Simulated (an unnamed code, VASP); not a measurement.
## One calculation of Te, two programs

Contents of INCAR:

```
PREC     = Accurate       # precision mode
ENCUT    = 520            # plane-wave cutoff, eV
EDIFF    = 1E-6           # SCF threshold, eV
ISMEAR   = -1             # smearing method
SIGMA    = 0.1            # smearing width, eV
LREAL    = F              # projectors in reciprocal space
LASPH    = T              # aspherical terms in the spheres
NELM     = 80             # most SCF steps
ALGO     = Normal         # electronic algorithm
ISIF     = 2              # what is computed and relaxed
LWAVE    = F              # write WAVECAR
LCHARG   = F              # write CHGCAR
GGA      = CA             # functional
NBANDS   = 16             # bands
```

The input KPOINTS:

```
Automatic mesh
0
Gamma
  8 8 11
```

POSCAR

```
Te
1.0
    5.3195408450      0.0000000000      0.0000000000
   -2.6597704225      4.6068575082      0.0000000000
    0.0000000000      0.0000000000      3.1803381205
Te
3
Direct
    1.0000000000      0.0000000000      0.0000000000
    0.3333333333      0.6666666667      0.5000000000
    0.6666666667      0.3333333333      0.5000000000
```

Input for the unnamed code:

```yaml
crystal:
  lattice:
    - [5.319540845, 0.0, 0.0]
    - [-2.6597704225, 4.6068575082, 0.0]
    - [0.0, 0.0, 3.1803381205]
  atoms:
    - { symbol: Te, position: [1.0, 0.0, 0.0] }
    - { symbol: Te, position: [0.3333333333, 0.6666666667, 0.5] }
    - { symbol: Te, position: [0.6666666667, 0.3333333333, 0.5] }
hamiltonian:
  xc: lda
  pseudopotentials:
    kind: paw
    paw:
      Te: "pseudopotentials/Te.paw"
basis:
  ecutwfc: 420
  fft_grid_basis: typed
kpoints:
  mp_grid: { grid: [8, 8, 11], shift: [0, 0, 0] }
magnetization:
  spin_polarized: false
scf:
  occupations: { method: fermi_dirac, width: 0.1 }
  lower_state_search: "off"
output:
  stress: true
```

Alike in both runs: task single point; functional LDA; k mesh 8 × 8 × 11; occupations fermi-dirac, width 0.1 eV; no spin polarisation.

```csv
,VASP,unnamed code
version,VASP 6.6.1,unnamed code
potentials or method,"VASP PAW LDA potentials, release 64 (Te)","plane waves (420 eV) with PAW, scalar-relativistic"
plane-wave cutoff (eV),520,420
valence electrons in the cell,18,48
```

```csv
,VASP,unnamed code,unnamed code less VASP
pressure (GPa),2.9,2.9,-0.07
"traceless stress, the component that is largest in VASP (GPa)",-1.90,-1.88,+0.021
```

The unnamed code warns that its potentials were made for another functional, while VASP's fit it. LDA's correlation is that of Perdew and Zunger in VASP and of Perdew and Wang (1992) in the unnamed code. VASP's potentials hold 18 valence electrons a cell and the unnamed code's 48, so a difference there can come from the potentials and not from the codes.

Spin-orbit coupling is off throughout.
